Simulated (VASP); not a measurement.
# Li3H8 (R-3m) in VASP: single point with PBE

Aim: the single point of Li3H8 with PBE.

All numbers are computed with VASP 6.6.1; they aren't measurements. Logs are shortened: lines on timing, memory, paths and dates and some standing lists are left out, and cuts for length are marked.

**1. The cell of the first run**

It takes space group R-3m (No. 166, trigonal). The conventional cell has a = 6.052 Å, b = 6.052 Å, c = 16.108 Å, α = 90.00°, β = 90.00°, γ = 120.00°. Li (site symmetry 3m) has 1 Li at 1.39 Å within 1.9 Å. Within 4.1 Å of Li (site symmetry -3m) lie 20 H at 3.03 to 3.97 Å and 6 Li at 4.02 Å. H (site symmetry 2/m) has 2 H at 1.92 Å within 2.6 Å. H (site symmetry 3m) has 6 H at 1.92 to 2.56 Å within 2.6 Å. H (site symmetry 2/m) has 10 H at 2.56 to 3.20 Å and 4 Li at 2.65 to 3.03 Å within 3.4 Å.

The cell was generated, and may not be a known phase.

**2. Single point, PBE**

INCAR

```
SYSTEM = Li3H8
PREC = Accurate ; ENCUT = 750
EDIFF = 1E-6 ; ISMEAR = 0
SIGMA = 0.1 ; LREAL = .FALSE.
LASPH = .TRUE. ; NELM = 120
ALGO = Normal ; ISIF = 2
LWAVE = .FALSE. ; LCHARG = .FALSE.
GGA = PE ; NBANDS = 20
GGA_COMPAT = .FALSE.
```

KPOINTS

```
regular mesh
0
G
  6 6 6
  0 0 0
```

POSCAR

```
Li3H8
1.0
    3.0259318500      1.7470225700      5.3694405400
   -3.0259318500      1.7470225700      5.3694405400
    0.0000000000     -3.4940451400      5.3694405400
Li H
3 8
Direct
    0.5432571900      0.5432571900      0.5432571900
    0.4567428100      0.4567428100      0.4567428100
    0.0000000000      0.0000000000      0.0000000000
    0.0000000000      0.0000000000      0.5000000000
    0.5000000000      0.0000000000      0.0000000000
    0.0000000000      0.5000000000      0.0000000000
    0.7832253300      0.7832253300      0.7832253300
    0.2167746700      0.2167746700      0.2167746700
    0.5000000000      0.5000000000      0.0000000000
    0.0000000000      0.5000000000      0.5000000000
    0.5000000000      0.0000000000      0.5000000000
```

Potentials or basis: VASP PAW PBE potentials, release 64 (Li_sv, H).

Run with:

```
$ cat potpaw_PBE.64/Li_sv/POTCAR potpaw_PBE.64/H/POTCAR > POTCAR
$ mpirun -np 1 vasp_std > vasp.out
```

OUTCAR:

```text
SYSTEM = Li3H8
   PREC = Accurate
   ENCUT = 750
   EDIFF = 1E-6
   ISMEAR = 0
   LREAL = .FALSE.
   LASPH = .TRUE.
   NELM = 120
   ISIF = 2
   GGA = PE

 ion  position               nearest neighbor table
   1  0.543  0.543  0.543-   2 1.39
   2  0.457  0.457  0.457-   1 1.39
   3  0.000  0.000  0.000-
   4  0.000  0.000  0.500-
   5  0.500  0.000  0.000-
   6  0.000  0.500  0.000-
   7  0.783  0.783  0.783-
   8  0.217  0.217  0.217-
   9  0.500  0.500  0.000-
  10  0.000  0.500  0.500-
  11  0.500  0.000  0.500-

  LATTYP: Found a trigonal (rhomboedric) cell.
 ALAT       =     6.4061878784
 COS(alpha) =     0.5537800956

  Lattice vectors:

 A1 = (   3.0259318500,   1.7470225700,   5.3694405400)
 A2 = (  -3.0259318500,   1.7470225700,   5.3694405400)
 A3 = (   0.0000000000,  -3.4940451400,   5.3694405400)

Analysis of symmetry for initial positions (statically):
=====================================================================
 Subroutine PRICEL returns:
 Original cell was already a primitive cell.

 Routine SETGRP: Setting up the symmetry group for a
 trigonal (rhombohedral) supercell.

 Subroutine GETGRP returns: Found 12 space group operations
 (whereof 12 operations were pure point group operations)
 out of a pool of 12 trial point group operations.

The static configuration has the point symmetry D_3d.

Analysis of symmetry for dynamics (positions and initial velocities):
=====================================================================
 Subroutine PRICEL returns:
 Original cell was already a primitive cell.

 Routine SETGRP: Setting up the symmetry group for a
 trigonal (rhombohedral) supercell.

 Subroutine GETGRP returns: Found 12 space group operations
 (whereof 12 operations were pure point group operations)
 out of a pool of 12 trial point group operations.

The dynamic configuration has the point symmetry D_3d.

 Subroutine INISYM returns: Found 12 space group operations
 (whereof 12 operations are pure point group operations),
 and found     1 'primitive' translations

----------------------------------------------------------------------------------------

                                     Primitive cell

  volume of cell :     170.3091

  direct lattice vectors                    reciprocal lattice vectors
     3.025931850  1.747022570  5.369440540     0.165238355  0.095400408  0.062079714
    -3.025931850  1.747022570  5.369440540    -0.165238355  0.095400408  0.062079714
     0.000000000 -3.494045140  5.369440540     0.000000000 -0.190800817  0.062079714

  length of vectors
     6.406187878  6.406187878  6.406187880     0.200646063  0.200646063  0.200646063

  position of ions in fractional coordinates (direct lattice)
     0.543257190  0.543257190  0.543257190
     0.456742810  0.456742810  0.456742810
     0.000000000  0.000000000  0.000000000
     0.000000000  0.000000000  0.500000000
     0.500000000  1.000000000  0.000000000
     1.000000000  0.500000000  0.000000000
     0.783225330  0.783225330  0.783225330
     0.216774670  0.216774670  0.216774670
     0.500000000  0.500000000  0.000000000
     0.000000000  0.500000000  0.500000000
     0.500000000  0.000000000  0.500000000

  ion indices of the primitive-cell ions
   primitive index   ion index
                 1           1
                 2           2
                 3           3
                 4           4
                 5           5
                 6           6
                 7           7
                 8           8
                 9           9
                10          10
                11          11

----------------------------------------------------------------------------------------

 KPOINTS: regular mesh

Automatic generation of k-mesh.
 Grid dimensions read from file:
 generate k-points for:    6    6    6

 Generating k-lattice:

  Cartesian coordinates                     Fractional coordinates (reciprocal lattice)
     0.027539726  0.015900068  0.010346619     0.166666667  0.000000000  0.000000000
    -0.027539726  0.015900068  0.010346619     0.000000000  0.166666667  0.000000000
     0.000000000 -0.031800136  0.010346619     0.000000000  0.000000000  0.166666667

  Length of vectors
     0.033441011  0.033441011  0.033441010

  Shift w.r.t. Gamma in fractional coordinates (k-lattice)
     0.000000000  0.000000000  0.000000000

 Subroutine IBZKPT returns following result:
 ===========================================

 Found     32 irreducible k-points:

 Following reciprocal coordinates:
            Coordinates               Weight
  0.000000  0.000000  0.000000      1.000000
  0.166667  0.000000 -0.000000      6.000000
  0.333333  0.000000 -0.000000      6.000000
  0.500000 -0.000000  0.000000      3.000000
  0.166667  0.166667 -0.000000      6.000000
  0.333333  0.166667 -0.000000     12.000000
[... 16 lines left out ...]
  0.500000  0.500000  0.166667      6.000000
 -0.333333  0.500000  0.166667     12.000000
 [... further k-points ...]
   k-points           NKPTS =     32   k-points in BZ     NKDIM =     32   number of bands    NBANDS=     20
   number of dos      NEDOS =    301   number of ions     NIONS =     11
   total plane-waves  NPLWV = 216000
   dimension x,y,z NGX =    60 NGY =   60 NGZ =   60
   dimension x,y,z NGXF=   120 NGYF=  120 NGZF=  120
   ions per type =               3   8
   NGX,Y,Z   is equivalent  to a cutoff of  15.57, 15.57, 15.57 a.u.
   NGXF,Y,Z  is equivalent  to a cutoff of  31.14, 31.14, 31.14 a.u.
 SYSTEM =  Li3H8
   PREC   = accura    normal or accurate (medium, high low for compatibility)
   ISTART =      0    job   : 0-new  1-cont  2-samecut
   ICHARG =      2    charge: 1-file 2-atom 10-const
   ISPIN  =      1    spin polarized calculation?
   LNONCOLLINEAR =      F non collinear calculations
   LSORBIT =      F    spin-orbit coupling
   LASPH  =      T    aspherical Exc in radial PAW
   ENCUT  =  750.0 eV  55.12 Ry    7.42 a.u.  14.30 14.30 14.30*2*pi/ulx,y,z
   NELM   =    120;   NELMIN=  2; NELMDL= -5     # of ELM steps
   EDIFF  = 0.1E-05   stopping-criterion for ELM
   LREAL  =      F    real-space projection
   EDIFFG = 0.1E-04   stopping-criterion for IOM
   NSW    =      0    number of steps for IOM
   IBRION =     -1    ionic relax: 0-MD 1-quasi-New 2-CG
   NFREE  =      0    steps in history (QN), initial steepest desc. (CG)
   ISIF   =      2    stress and relaxation
   ISYM   =      2    0-nonsym 1-usesym 2-fastsym
   POTIM  = 0.5000    time-step for ionic-motion
   TEBEG  =    0.0;   TEEND  =   0.0 temperature during run
   PSTRESS=    0.0 pullay stress
   NELECT =      17.0000    total number of electrons
   NUPDOWN=      -1.0000    fix difference up-down
   EMIN   =  10.00;   EMAX   =-10.00  energy-range for DOS
   EFERMI =   0.00;   METHOD = LEGACY
   ISMEAR =     0;   SIGMA  =   0.10  broadening in eV -4-tet -1-fermi 0-gaus
   EFERMI_NEDOS =   21; number of points for ismear=-14 and -15
   IALGO  =     38    algorithm
   IMIX   =      4    mixing-type and parameters
     AMIX     =   0.40;   BMIX     =  1.00
     AMIX_MAG =   1.60;   BMIX_MAG =  1.00
  volume/ion in A,a.u.               =      15.48       104.48
  Fermi-wavevector in a.u.,A,eV,Ry     =   0.759414  1.435084  7.846607  0.576709
  Thomas-Fermi vector in A             =   1.858203
   LORBIT       =      0    0 simple, 1 ext, 2 COOP (PROOUT), +10 PAW based schemes
   GGA     = PE    functional components
   LHFCALC =     F    Hartree Fock is set to
   AEXX    =    0.0000 exact exchange contribution
   IVDW    =     0    specifies the selected vdW correction
   LEPSILON=     F    determine dielectric tensor
   LRPA    =     F    only Hartree local field effects (RPA)
 non-spin polarized calculation
 Gauss-broadening in eV      SIGMA  =   0.10
  energy-cutoff  :      750.00
  volume of cell :      170.31
 maximum number of plane-waves:      7979
 NGX is ok and might be reduce to    60

 number of electron      17.0000001 magnetization

 Free energy of the ion-electron system (eV)
  ---------------------------------------------------
  ext. energy  EPLUGINS =         0.00000000
  ---------------------------------------------------
  free energy    TOTEN  =       -18.00302613 eV

  energy without entropy =      -17.98675320  energy(sigma->0) =      -17.99488966

 E-fermi :  -2.2310     XC(G=0):  -6.3119

 val. band max:       -2.2514436280   @ k =   0.1667   0.1667  -0.0000
 cond. band min:      -2.2105879069   @ k =   0.5000   0.5000   0.3333
 fundamental gap:      0.0408557211
 Fermi energy:        -2.2309535656

 k-point     1 :       0.0000    0.0000    0.0000
  band No.  band energies     occupation
      1     -53.3984      2.00000
      2     -51.7468      2.00000
      3     -49.7065      2.00000
      4      -7.0880      2.00000
      5      -3.7277      2.00000
      6      -3.5323      2.00000
[... 12 lines left out ...]
     19       3.9896      0.00000
     20       6.3342      0.00000

 k-point     2 :       0.1667    0.0000   -0.0000
  band No.  band energies     occupation
      1     -53.3984      2.00000
      2     -51.7468      2.00000
      3     -49.7065      2.00000
      4      -6.9705      2.00000
      5      -4.2943      2.00000
      6      -3.6318      2.00000
[... 12 lines left out ...]
     19       4.2545      0.00000
     20       5.9682      0.00000

 k-point     3 :       0.3333    0.0000   -0.0000
  band No.  band energies     occupation
      1     -53.3984      2.00000
      2     -51.7468      2.00000
      3     -49.7065      2.00000
      4      -6.6297      2.00000
      5      -5.1790      2.00000
      6      -3.4639      2.00000
[... 12 lines left out ...]
     19       5.0480      0.00000
     20       5.2179      0.00000

 k-point     4 :       0.5000   -0.0000    0.0000
  band No.  band energies     occupation
      1     -53.3984      2.00000
      2     -51.7468      2.00000
      3     -49.7065      2.00000
      4      -6.2468      2.00000
      5      -5.7564      2.00000
      6      -3.2786      2.00000
[... 12 lines left out ...]
     19       5.0623      0.00000
     20       5.6400      0.00000

 k-point     5 :       0.1667    0.1667   -0.0000
  band No.  band energies     occupation
      1     -53.3984      2.00000
      2     -51.7468      2.00000
      3     -49.7065      2.00000
      4      -6.9454      2.00000
      5      -4.2865      2.00000
      6      -3.7136      2.00000
[... 12 lines left out ...]
     19       4.3226      0.00000
     20       6.0987      0.00000
[... 353 lines left out ...]
      6      -3.8284      2.00000
[... 12 lines left out ...]
     19       4.7373      0.00000
     20       5.1326      0.00000

 k-point    22 :      -0.1667    0.3333    0.1667
  band No.  band energies     occupation
      1     -53.3984      2.00000
      2     -51.7468      2.00000
      3     -49.7065      2.00000
      4      -6.3604      2.00000
      5      -5.3950      2.00000
      6      -3.8571      2.00000
[... 12 lines left out ...]
     19       4.8109      0.00000
     20       5.1313      0.00000

 k-point    23 :       0.5000    0.5000    0.1667
  band No.  band energies     occupation
      1     -53.3984      2.00000
      2     -51.7468      2.00000
      3     -49.7065      2.00000
      4      -6.4025      2.00000
      5      -5.1524      2.00000
      6      -4.0568      2.00000
[... 12 lines left out ...]
     19       4.8877      0.00000
     20       4.9572      0.00000

 k-point    24 :      -0.3333    0.5000    0.1667
  band No.  band energies     occupation
      1     -53.3984      2.00000
      2     -51.7468      2.00000
      3     -49.7065      2.00000
      4      -6.1702      2.00000
      5      -5.4881      2.00000
      6      -3.9761      2.00000
[... 12 lines left out ...]
     19       4.4852      0.00000
     20       5.0308      0.00000

 [... further k-points ...]
[... 5 lines left out ...]
  --------------------------------------------------------------------------------------
  -------------------------------------------------------------------------------------
  Total      -11.5644845    -11.5644845     -1.2307884      0.0000000      0.0000000      0.0000000
  in kB     -108.7924894   -108.7924896    -11.5785996      0.0000000      0.0000000      0.0000000
  external PRESSURE =     -76.3878596 kB  Pullay stress =       0.0000000 kB

 VOLUME and BASIS-vectors are now :
 -----------------------------------------------------------------------------
  energy-cutoff  :      750.00
  volume of cell :      170.31
      direct lattice vectors                 reciprocal lattice vectors
     3.025931850  1.747022570  5.369440540     0.165238355  0.095400408  0.062079714
    -3.025931850  1.747022570  5.369440540    -0.165238355  0.095400408  0.062079714
     0.000000000 -3.494045140  5.369440540     0.000000000 -0.190800817  0.062079714

 POSITION                                       TOTAL-FORCE (eV/Angst)
 -----------------------------------------------------------------------------------
      0.00000      0.00000      8.75096        -0.000000      0.000000      6.724047
      0.00000      0.00000      7.35736        -0.000000     -0.000000     -6.724047
      0.00000      0.00000      0.00000        -0.000000     -0.000000      0.000000
      0.00000     -1.74702      2.68472        -0.000000     -0.000000      0.000000
      1.51297      0.87351      2.68472        -0.000000     -0.000000      0.000000
     -1.51297      0.87351      2.68472        -0.000000     -0.000000      0.000000
      0.00000      0.00000     12.61645        -0.000000      0.000000      1.193012
      0.00000      0.00000      3.49188        -0.000000     -0.000000     -1.193012
      0.00000      1.74702      5.36944        -0.000000     -0.000000      0.000000
     -1.51297     -0.87351      5.36944        -0.000000     -0.000000      0.000000
      1.51297     -0.87351      5.36944         0.000000     -0.000000      0.000000
 -----------------------------------------------------------------------------------
    total drift:                               -0.000000     -0.000000      0.000000

  FREE ENERGIE OF THE ION-ELECTRON SYSTEM (eV)
  ---------------------------------------------------
  free  energy   TOTEN  =       -18.0030261274 eV

  energy  without entropy=      -17.9867531975  energy(sigma->0) =      -17.99488966
```

Wall time 3.3 min (1 thread of Intel Xeon 8481C, shared host); peak memory 0.52 GiB.

Results:

```yaml
Free_energy: -18.0030 eV
Pressure: -7.6 GPa
Largest_force: 6.724 eV/Å
Band_gap_on_the_k_mesh: zero (an odd number of electrons rules out a gap without spin polarisation)
```

Forces in eV/Å, atoms in the order of the input:
```
Li   0.000  0.000  6.724
Li   0.000  0.000 -6.724
Li   0.000  0.000  0.000
H    0.000  0.000  0.000
H    0.000  0.000  0.000
H    0.000  0.000  0.000
H    0.000  0.000  1.193
H    0.000  0.000 -1.193
H    0.000  0.000  0.000
H    0.000  0.000  0.000
H    0.000  0.000  0.000
```

Levels at points of the mesh, in eV from the Fermi level:
```tsv
k point	band 6	band 7	band 8	band 9	band 10	band 11
(0.00, 0.00, 0.00)	-1.30	-0.82	-0.82	0.28	0.28	2.00
(0.50, 0.00, 0.00)	-1.05	-0.92	-0.71	-0.18	0.58	1.54
(0.50, 0.50, 0.00)	-1.60	-1.52	-1.42	0.46	1.49	1.97
(0.50, 0.50, 0.50)	-0.69	-0.69	-0.43	-0.31	-0.31	1.74
```

Caveat: atoms lie so close that the PAW spheres overlap strongly, which falsifies energies and pressures; the stress differs along the axes, from -11 to -1 GPa; an odd number of electrons without spin polarisation forces a metal; a magnetic or distorted state may lie lower.

The gap in the log of VASP goes by the Fermi energy; the results here count the filled bands.